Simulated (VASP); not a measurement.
A run of VASP 6.6.1 is set up as follows.

INCAR

```
SYSTEM = Cr
ALGO = Fast ; EDIFF = 1E-7
ENCUT = 520 ; GGA = PE
ISIF = 2 ; ISMEAR = 0
LASPH = .TRUE. ; LCHARG = .FALSE.
LREAL = .FALSE. ; LWAVE = .FALSE.
NBANDS = 19 ; NELM = 100
PREC = Accurate ; SIGMA = 0.1
```

The input KPOINTS:

```
k-points
0
G
  18 18 18
  0 0 0
```

Contents of POSCAR:

```
Cr
1.0
    2.7908734160      0.0000000000      0.0000000000
    0.0000000000      2.7908734160      0.0000000000
    0.0000000000      0.0000000000      2.8820039765
Cr
2
Direct
    0.0000000000      0.0000000000      0.0000000000
    0.5000000000      0.5000000000      0.5000000000
```

Potentials or basis: VASP PAW PBE potentials, release 64 (Cr_pv).

The run is started by

```console
$ cat potpaw_PBE.64/Cr_pv/POTCAR > POTCAR
$ mpirun -np 1 vasp_std > vasp.out
```

Task: Predict the pressure.

Result: 7.5 GPa.

Task: What does it give for the band gap on the k mesh?

Result: Zero (band 12 reaches 12.77 eV, above the bottom of band 13 at 10.91 eV).

Stress tensor (GPa, compression positive):
```
11.49  0.00  0.00
 0.00 11.49  0.00
 0.00  0.00 -0.34
```

Caveat: the cell differs from its parent crystal (biaxial strain in the a-b plane: -2.0 %); the run has no spin polarisation. Spin polarisation is off, so any magnetic state and its effect on volume and gap are missing.

Cost: the PBE single point behind this (2 atoms in its input) needed 2.5 min of wall time on one MPI rank of Intel Xeon Platinum 8488C (Sapphire Rapids). The host was shared with other jobs, which can slow a run.
